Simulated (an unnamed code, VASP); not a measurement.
BAs in VASP and in the unnamed code

File INCAR:

```
SYSTEM = BAs
PREC = Accurate
ENCUT = 520
EDIFF = 1E-6
ISMEAR = 0
SIGMA = 0.1
LREAL = .False.
LASPH = .True.
NELM = 100
ALGO = Normal
ISIF = 2
LWAVE = .False.
LCHARG = .True.
GGA = PE
LELF = .True.
LVHAR = .True.
NBANDS = 16
```

The input KPOINTS:

```
Automatic mesh
0
Gamma
  6 6 6
  0 0 0
```

POSCAR

```
BAs
1.0
    0.0000000000      3.0737696081      3.0737696081
    3.0737696081      0.0000000000      3.0737696081
    3.0737696081      3.0737696081      0.0000000000
B As
2 2
Direct
    0.5000000000      0.5000000000      0.5000000000
    0.7500000000      0.7500000000      0.7500000000
    0.0000000000      0.0000000000      0.0000000000
    0.2500000000      0.2500000000      0.2500000000
```

Input for the unnamed code:

```yaml
crystal:
  lattice:
    - [0.0, 3.0737696081, 3.0737696081]
    - [3.0737696081, 0.0, 3.0737696081]
    - [3.0737696081, 3.0737696081, 0.0]
  atoms:
    - { symbol: B, position: [0.5, 0.5, 0.5] }
    - { symbol: B, position: [0.75, 0.75, 0.75] }
    - { symbol: As, position: [0.0, 0.0, 0.0] }
    - { symbol: As, position: [0.25, 0.25, 0.25] }
basis:
  ecutwfc: 420
kpoints:
  mp_grid: { grid: [6, 6, 6] }
hamiltonian:
  xc: pbe
scf:
  occupations: { method: gaussian, width: 0.1 }
  lower_state_search: "off"
output:
  forces: true
  stress: true
  eigenvalues: true
```

Alike in both runs: task single point; functional PBE; k mesh 6 × 6 × 6; occupations gaussian, width 0.1 eV; no spin polarisation.

|  | VASP | unnamed code |
| --- | --- | --- |
| version | VASP 6.6.1 | unnamed code |
| potentials or method | VASP PAW PBE potentials, release 64 (B, As) | scalar-relativistic, plane waves, PAW |
| plane-wave cutoff (eV) | 520 | 420 |
| valence electrons in the cell | 16 | 36 |

The unnamed code gave:

- gap on the k mesh at the Fermi level (eV): none
- pressure (GPa): -5.4

Q: What did VASP give for the same quantities?

A: gap on the k mesh at the Fermi level (eV): none; pressure (GPa): -5.3.

A gap of «none» marks a metal or a gap that the smearing closes. The functional is the same, so the differences come from potentials, cutoffs and numerics. VASP's potentials hold 16 valence electrons a cell and the unnamed code's 36, so a difference there can come from the potentials and not from the codes.

Cost of the runs:

- unnamed code: 1.5 s of wall time on 1 thread of an Arm Neoverse V2, started by `dft run input.yaml --threads 1 --pin off --max-ram 2560MiB --backend cpu --events-out ev --progress --plain --runs-dir out`.

Each time is that of a single run on a host shared with other jobs, which can slow it. A run may also have computed things that aren't shown. The unnamed code was a development build.
